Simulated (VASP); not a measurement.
# Fe3Ge2 (P6mm) in VASP: single point with PBE

Aim: the single point of Fe3Ge2 with PBE.

All numbers are computed with VASP 6.6.1; they aren't measurements. Logs are shortened: lines on timing, memory, paths and dates and some standing lists are left out, and cuts for length are marked.

### 1 The cell of the first run

Symmetry: P6mm, No. 183, hexagonal system. The conventional cell has a = 4.342 Å, b = 4.342 Å, c = 4.816 Å, α = 90.00°, β = 90.00°, γ = 120.00°. Within 3.1 Å of Fe (site symmetry 3m) lie 2 Ge at 2.38 to 2.44 Å and 6 Fe at 2.51 to 2.63 Å. Fe (site symmetry 6mm) has 6 Fe at 2.63 Å and 6 Ge at 2.97 Å within 3.5 Å. Within 3.1 Å of Ge (site symmetry 3m) lie 5 Fe at 2.38 to 2.97 Å and 3 Ge at 2.51 Å.

The cell was generated, and may not be a known phase.

### 2 Single point, PBE, collinear spin, ferromagnetic start

File INCAR:

```
ALGO = Normal
EDIFF = 1E-6
ENCUT = 690
GGA = PE
GGA_COMPAT = F
ISIF = 2
ISMEAR = 0
ISPIN = 2
LASPH = T
LCHARG = F
LMAXMIX = 4
LORBIT = 11
LREAL = F
LWAVE = F
MAGMOM = 4 4 4 0 0
NBANDS = 50
NELM = 200
PREC = Accurate
SIGMA = 0.1
```

File KPOINTS:

```
k-points
0
Gamma
  6 6 4
```

File POSCAR:

```
Fe3Ge2
1.0
    4.3423807818     -0.0000000036      0.0000000000
   -2.1711903878      3.7606120718      0.0000000000
    0.0000000000      0.0000000000      4.8162167758
Fe Ge
3 2
Direct
    0.3333333333      0.6666666667      0.9536653795
    0.6666666667      0.3333333333      0.9536653795
    0.0000000000      0.0000000000      0.1158010604
    0.3333333333      0.6666666667      0.4479664602
    0.6666666667      0.3333333333      0.4479664602
```

Potentials or basis: VASP PAW PBE potentials, release 64 (Fe_sv, Ge_d).

The run is started by

```
$ cat potpaw_PBE.64/Fe_sv/POTCAR potpaw_PBE.64/Ge_d/POTCAR > POTCAR
$ mpirun -np 1 vasp_std > vasp.out
```

OUTCAR:

```text
EDIFF = 1E-6
   ENCUT = 690
   GGA = PE
   ISIF = 2
   ISMEAR = 0
   ISPIN = 2
   LASPH = T
   LORBIT = 11
   LREAL = F
   NELM = 200
   PREC = Accurate

 ion  position               nearest neighbor table
   1  0.333  0.667  0.954-   4 2.38   4 2.44   2 2.51   2 2.51   2 2.51
   2  0.667  0.333  0.954-   5 2.38   5 2.44   1 2.51   1 2.51   1 2.51
   3  0.000  0.000  0.116-
   4  0.333  0.667  0.448-   1 2.38   1 2.44   5 2.51   5 2.51   5 2.51
   5  0.667  0.333  0.448-   2 2.38   2 2.44   4 2.51   4 2.51   4 2.51

  LATTYP: Found a hexagonal cell.
 ALAT       =     4.3423807818
 C/A-ratio  =     1.1091189414

  Lattice vectors:

 A1 = (   4.3423807818,  -0.0000000036,   0.0000000000)
 A2 = (  -2.1711903878,   3.7606120718,   0.0000000000)
 A3 = (   0.0000000000,   0.0000000000,   4.8162167758)

Analysis of symmetry for initial positions (statically):
=====================================================================
 Subroutine PRICEL returns:
 Original cell was already a primitive cell.

 Routine SETGRP: Setting up the symmetry group for a
 hexagonal supercell.

 Subroutine GETGRP returns: Found 12 space group operations
 (whereof 12 operations were pure point group operations)
 out of a pool of 24 trial point group operations.

The static configuration has the point symmetry C_6v.

Analysis of symmetry for dynamics (positions and initial velocities):
=====================================================================
 Subroutine PRICEL returns:
 Original cell was already a primitive cell.

 Routine SETGRP: Setting up the symmetry group for a
 hexagonal supercell.

 Subroutine GETGRP returns: Found 12 space group operations
 (whereof 12 operations were pure point group operations)
 out of a pool of 24 trial point group operations.

The dynamic configuration has the point symmetry C_6v.

Analysis of structural, dynamic, and magnetic symmetry:
=====================================================================
 Subroutine PRICEL returns:
 Original cell was already a primitive cell.

 Routine SETGRP: Setting up the symmetry group for a
 hexagonal supercell.

 Subroutine GETGRP returns: Found 12 space group operations
 (whereof 12 operations were pure point group operations)
 out of a pool of 24 trial point group operations.

The overall configuration has the point symmetry C_6v.

 Subroutine INISYM returns: Found 12 space group operations
 (whereof 12 operations are pure point group operations),
 and found     1 'primitive' translations

----------------------------------------------------------------------------------------

                                     Primitive cell

  volume of cell :      78.6489

  direct lattice vectors                    reciprocal lattice vectors
     4.342380782 -0.000000004  0.000000000     0.230288418  0.132957080  0.000000000
    -2.171190388  3.760612072  0.000000000     0.000000000  0.265914160  0.000000000
     0.000000000  0.000000000  4.816216776     0.000000000  0.000000000  0.207631850

  length of vectors
     4.342380782  4.342380782  4.816216776     0.265914160  0.265914160  0.207631850

  position of ions in fractional coordinates (direct lattice)
     0.333333333  0.666666667  0.953665380
     0.666666667  0.333333333  0.953665380
     0.000000000  0.000000000  0.115801060
     0.333333333  0.666666667  0.447966460
     0.666666667  0.333333333  0.447966460

  ion indices of the primitive-cell ions
   primitive index   ion index
                 1           1
                 2           2
                 3           3
                 4           4
                 5           5

----------------------------------------------------------------------------------------

 KPOINTS: k-points

Automatic generation of k-mesh.
 Grid dimensions read from file:
 generate k-points for:    6    6    4

 Generating k-lattice:

  Cartesian coordinates                     Fractional coordinates (reciprocal lattice)
     0.038381403  0.022159513  0.000000000     0.166666667 -0.000000000  0.000000000
     0.000000000  0.044319027  0.000000000     0.000000000  0.166666667  0.000000000
     0.000000000  0.000000000  0.051907963     0.000000000  0.000000000  0.250000000

  Length of vectors
     0.044319027  0.044319027  0.051907963

  Shift w.r.t. Gamma in fractional coordinates (k-lattice)
     0.000000000  0.000000000  0.000000000

 Subroutine IBZKPT returns following result:
 ===========================================

 Found     21 irreducible k-points:

 Following reciprocal coordinates:
            Coordinates               Weight
  0.000000  0.000000  0.000000      1.000000
  0.166667 -0.000000  0.000000      6.000000
  0.333333 -0.000000  0.000000      6.000000
  0.500000 -0.000000  0.000000      3.000000
  0.166667  0.166667  0.000000      6.000000
  0.333333  0.166667  0.000000     12.000000
[... 13 lines left out ...]
  0.333333  0.166667  0.500000     12.000000
  0.333333  0.333333  0.500000      2.000000
   k-points           NKPTS =     21   k-points in BZ     NKDIM =     21   number of bands    NBANDS=     50
   number of dos      NEDOS =    301   number of ions     NIONS =      5
   total plane-waves  NPLWV =  67200
   dimension x,y,z NGX =    40 NGY =   40 NGZ =   42
   dimension x,y,z NGXF=    80 NGYF=   80 NGZF=   84
   ions per type =               3   2
   NGX,Y,Z   is equivalent  to a cutoff of  15.31, 15.31, 14.50 a.u.
   NGXF,Y,Z  is equivalent  to a cutoff of  30.63, 30.63, 29.00 a.u.
 SYSTEM =  unknown system
   PREC   = accura    normal or accurate (medium, high low for compatibility)
   ISTART =      0    job   : 0-new  1-cont  2-samecut
   ICHARG =      2    charge: 1-file 2-atom 10-const
   ISPIN  =      2    spin polarized calculation?
   LNONCOLLINEAR =      F non collinear calculations
   LSORBIT =      F    spin-orbit coupling
   LASPH  =      T    aspherical Exc in radial PAW
   ENCUT  =  690.0 eV  50.71 Ry    7.12 a.u.   9.30  9.30 10.32*2*pi/ulx,y,z
   NELM   =    200;   NELMIN=  2; NELMDL= -5     # of ELM steps
   EDIFF  = 0.1E-05   stopping-criterion for ELM
   LREAL  =      F    real-space projection
   EDIFFG = 0.1E-04   stopping-criterion for IOM
   NSW    =      0    number of steps for IOM
   IBRION =     -1    ionic relax: 0-MD 1-quasi-New 2-CG
   NFREE  =      0    steps in history (QN), initial steepest desc. (CG)
   ISIF   =      2    stress and relaxation
   ISYM   =      2    0-nonsym 1-usesym 2-fastsym
   POTIM  = 0.5000    time-step for ionic-motion
   TEBEG  =    0.0;   TEEND  =   0.0 temperature during run
   PSTRESS=    0.0 pullay stress
   NELECT =      76.0000    total number of electrons
   NUPDOWN=      -1.0000    fix difference up-down
   EMIN   =  10.00;   EMAX   =-10.00  energy-range for DOS
   EFERMI =   0.00;   METHOD = LEGACY
   ISMEAR =     0;   SIGMA  =   0.10  broadening in eV -4-tet -1-fermi 0-gaus
   EFERMI_NEDOS =   21; number of points for ismear=-14 and -15
   IALGO  =     38    algorithm
   IMIX   =      4    mixing-type and parameters
     AMIX     =   0.40;   BMIX     =  1.00
     AMIX_MAG =   1.60;   BMIX_MAG =  1.00
  volume/ion in A,a.u.               =      15.73       106.15
  Fermi-wavevector in a.u.,A,eV,Ry     =   1.618509  3.058539 35.641447  2.619572
  Thomas-Fermi vector in A             =   2.712761
   LORBIT       =     11    0 simple, 1 ext, 2 COOP (PROOUT), +10 PAW based schemes
   GGA     = PE    functional components
   LHFCALC =     F    Hartree Fock is set to
   AEXX    =    0.0000 exact exchange contribution
   IVDW    =     0    specifies the selected vdW correction
   LEPSILON=     F    determine dielectric tensor
   LRPA    =     F    only Hartree local field effects (RPA)
 spin polarized calculation
 Gauss-broadening in eV      SIGMA  =   0.10
  energy-cutoff  :      690.00
  volume of cell :       78.65
 maximum number of plane-waves:      3284
 NGX is ok and might be reduce to    40
   NGX = 19   NGY = 19   NGZ = 21

 number of electron      76.0000000 magnetization      12.0000000

 number of electron      75.9999982 magnetization       7.3588216

 Free energy of the ion-electron system (eV)
  ---------------------------------------------------
  ext. energy  EPLUGINS =         0.00000000
  ---------------------------------------------------
  free energy    TOTEN  =       -31.52774198 eV

  energy without entropy =      -31.51318817  energy(sigma->0) =      -31.52046507

 E-fermi :   8.2497     XC(G=0): -11.8078

 val. band max:        8.2452003793   @ k =   0.0000   0.0000   0.2500
 cond. band min:       8.2901437034   @ k =   0.3333   0.3333   0.2500
 fundamental gap:      0.0449433241
 Fermi energy:         8.2497370439

 spin component 1

 k-point     1 :       0.0000    0.0000    0.0000
  band No.  band energies     occupation
      1     -80.1744      1.00000
      2     -79.8898      1.00000
      3     -79.8515      1.00000
      4     -46.4181      1.00000
      5     -46.1309      1.00000
      6     -46.1309      1.00000
[... 42 lines left out ...]
     49      15.7161      0.00000
     50      17.3553      0.00000
[... 1058 lines left out ...]
     49      17.1407      0.00000
     50      17.1407      0.00000
 Fermi energy:         8.2497370439

 spin component 2

 k-point     1 :       0.0000    0.0000    0.0000
  band No.  band energies     occupation
      1     -77.1490      1.00000
      2     -77.1042      1.00000
      3     -77.0162      1.00000
      4     -43.4542      1.00000
      5     -43.4158      1.00000
      6     -43.2441      1.00000
[... 42 lines left out ...]
     49      16.4461      0.00000
     50      17.8635      0.00000
[... 1058 lines left out ...]
     49      17.6731      0.00000
     50      17.6733      0.00000

------------------------ aborting loop because EDIFF is reached ----------------------------------------

  FORCE on cell =-STRESS in cart. coord.  units (eV):
  Direction    XX          YY          ZZ          XY          YZ          ZX
  --------------------------------------------------------------------------------------
  -------------------------------------------------------------------------------------
  Total       -0.1399968     -0.1399968     -0.1042259      0.0000000      0.0000000      0.0000000
  in kB       -2.8519126     -2.8519126     -2.1232132      0.0000000      0.0000000      0.0000000
  external PRESSURE =      -2.6090128 kB  Pullay stress =       0.0000000 kB

 VOLUME and BASIS-vectors are now :
 -----------------------------------------------------------------------------
  energy-cutoff  :      690.00
  volume of cell :       78.65
      direct lattice vectors                 reciprocal lattice vectors
     4.342380782 -0.000000004  0.000000000     0.230288418  0.132957080  0.000000000
    -2.171190388  3.760612072  0.000000000     0.000000000  0.265914160  0.000000000
     0.000000000  0.000000000  4.816216776     0.000000000  0.000000000  0.207631850

 POSITION                                       TOTAL-FORCE (eV/Angst)
 -----------------------------------------------------------------------------------
      0.00000      2.50707      4.59306        -0.000000     -0.000000      0.013913
      2.17119      1.25354      4.59306         0.000000     -0.000000      0.013913
      0.00000      0.00000      0.55772        -0.000000      0.000000     -0.014660
      0.00000      2.50707      2.15750        -0.000000      0.000000     -0.006583
      2.17119      1.25354      2.15750         0.000000      0.000000     -0.006583
 -----------------------------------------------------------------------------------
    total drift:                                0.000000      0.000000      0.002836

  FREE ENERGIE OF THE ION-ELECTRON SYSTEM (eV)
  ---------------------------------------------------
  free  energy   TOTEN  =       -31.5277419822 eV

  energy  without entropy=      -31.5131881657  energy(sigma->0) =      -31.52046507

 total charge

# of ion       s       p       d       tot
------------------------------------------
    1        2.175   6.011   5.580  13.766
    2        2.175   6.011   5.580  13.766
    3        2.155   5.995   5.545  13.695
    4        1.187   1.167  10.064  12.419
    5        1.187   1.167  10.064  12.419
--------------------------------------------------
tot          8.879  20.352  36.834  66.066

 magnetization (x)

# of ion       s       p       d       tot
------------------------------------------
    1        0.003   0.000   2.306   2.310
    2        0.003   0.000   2.306   2.310
    3        0.003  -0.001   2.657   2.659
    4       -0.012  -0.024  -0.003  -0.039
    5       -0.012  -0.024  -0.003  -0.039
--------------------------------------------------
tot         -0.014  -0.049   7.263   7.200
```

It took 14 min on 1 thread of AMD EPYC 7R43 (Zen 3), shared host; peak memory 0.36 GiB.

Results:

```yaml
Free_energy: -31.5277 eV
Pressure: -0.3 GPa
Largest_force: 0.015 eV/Å
Net_moment: 7.36 μB per cell
Site_moments: Fe +2.31, +2.66 (each value once); Ge -0.04 μB
Valence_electrons_inside_the_program's_atomic_spheres: Fe 13.77, 13.70 (each value once); Ge 12.42
```

Forces on the atoms (eV/Å):
```
Fe   0.000  0.000  0.014
Fe   0.000  0.000  0.014
Fe   0.000  0.000 -0.015
Ge   0.000  0.000 -0.007
Ge   0.000  0.000 -0.007
```
